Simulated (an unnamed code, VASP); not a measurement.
# W in VASP and in the unnamed code

```
CELL_PARAMETERS angstrom
3.67472 0.00000 0.00000
-1.83736 3.18240 0.00000
0.00000 0.00000 4.16909
ATOMIC_POSITIONS crystal
W 0.22540 0.00000 0.33333
W 0.00000 0.22540 0.66667
W 0.77460 0.77460 0.00000
```

Alike in both runs: task relaxation of cell and atoms; functional r2SCAN; k mesh 6 × 6 × 4; occupations gaussian, width 0.1 eV; no spin polarisation.

|  | VASP | unnamed code |
| --- | --- | --- |
| version | VASP 6.6.1 | unnamed code |
| potentials or method | VASP PAW PBE potentials, release 64 (W_sv) | scalar-relativistic, plane waves, PAW |
| plane-wave cutoff (eV) | 600 | 500 |
| valence electrons in the cell | 42 | 42 |

|  | VASP | unnamed code | unnamed code less VASP |
| --- | --- | --- | --- |
| gap on the k mesh at the Fermi level, each at its own relaxed structure (eV) | none | none | - |
| relaxed volume (Å³/atom) | 15.99 | 15.94 | -0.055 |
| relaxed length of the cell vector where the two differ most in proportion (Å) | 4.461 | 4.453 | -0.0073 |

VASP's potentials were made for PBE, not for r2SCAN. A gap of «none» marks a metal or a gap that the smearing closes.

The k mesh is coarse, so the values compare programs but aren't converged. Spin-orbit coupling is off throughout.
